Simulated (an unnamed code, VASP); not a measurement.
## Re: VASP beside the unnamed code

```
Re
1.0
     2.88582    0.00000    0.00000
    -1.44291    2.49919    0.00000
     0.00000    0.00000    4.48422
Re
2
Direct
  0.33333 0.66667 0.21749
  0.66667 0.33333 0.78251
```

Change from the starting cell: mode 4 frozen in at -0.146 Å, equal normal strain along x and y +0.0400.

Alike in both runs: task single point; functional PBE; k mesh 18 × 18 × 10; occupations gaussian, width 0.15 eV; no spin polarisation.

|  | VASP | unnamed code |
| --- | --- | --- |
| version | VASP 6.6.1 | unnamed code |
| potentials or method | VASP PAW PBE potentials, release 64 (Re) | scalar-relativistic, plane waves, PAW |
| plane-wave cutoff (eV) | 520 | 420 |
| valence electrons in the cell | 14 | 30 |

|  | VASP | unnamed code | unnamed code less VASP |
| --- | --- | --- | --- |
| gap on the k mesh at the Fermi level (eV) | none | none | - |
| pressure (GPa) | -12.8 | -12.0 | +0.84 |
| traceless stress, the component that is largest in VASP (GPa) | 11.42 | 11.78 | +0.368 |
| rms of the force components (eV/Å) | 1.275 | 1.352 | +0.0764 |

Atom by atom the forces differ by 0.076 eV/Å (rms over components). A gap of «none» marks a metal or a gap that the smearing closes. With one functional, cell and mesh, what is left measures potentials, basis and numerics. VASP's potentials hold 14 valence electrons a cell and the unnamed code's 30, so a difference there can come from the potentials and not from the codes.

Neither program's run includes spin-orbit coupling.

Time and hardware:

|  | VASP | unnamed code |
| --- | --- | --- |
| wall time | not given | 9 s |
| run on | 1 core | 1 thread |
| processor | Intel Xeon 6975P-C (Granite Rapids) | Arm Neoverse V1 |
| launch command | `mpirun -np 1 vasp_std > vasp.out` | `dft run input.yaml --threads 1 --pin off --max-ram 2048MiB --backend cpu --events-out ev --progress --plain --runs-dir out` |

Each run was timed once on a shared host, so it is rough. A run may also have computed things that aren't shown. The unnamed code was a development build.
